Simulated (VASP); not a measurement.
# PbSe: single point with r2SCAN

Crystal: PbSe.

```
Pb Se
1.0
     0.00000    3.10179    3.10179
     3.10179    0.00000    3.10179
     3.10179    3.10179    0.00000
Pb Se
1 1
Direct
  0.50000 0.50000 0.50000
  0.00000 0.00000 0.00000
```

```json
{"Program": "VASP 6.6.1", "Task": "single point", "Functional": "r2SCAN", "Potentials or basis": "VASP PAW PBE potentials, release 64 (Pb_d, Se)", "Cutoff": "520 eV", "k mesh": "10 × 10 × 10", "Occupations": "gaussian, width 0.05 eV", "Spin": "no spin polarisation"}
```

| Quantity | Value |
| --- | --- |
| Pressure | -0.6 GPa |
| Band gap on the k mesh | 0.71 eV |

Levels at points of the mesh, in eV from the valence-band top:
```csv
k point,band 7,band 8,band 9,band 10,band 11,band 12,band 13,band 14
"(0.00, 0.00, 0.00)",-6.39,-1.81,-1.81,-1.81,4.98,4.98,4.98,7.08
"(0.50, 0.00, 0.00)",-8.81,-1.42,-1.42,0.00,0.71,2.04,2.04,9.06
"(0.50, 0.50, 0.00)",-7.45,-4.78,-3.10,-3.10,4.22,5.87,5.87,6.33
```

It took 90 s on 1 thread of Intel(R) Xeon(R) 6975P-C (Granite Rapids) (shared host), peak memory 0.25 GiB.

Caveat: the PAW data sets were made with another functional, which shifts forces and pressure a little; spin-orbit coupling is left out, which moves the levels of the heavy elements. A k mesh can miss the band edges.
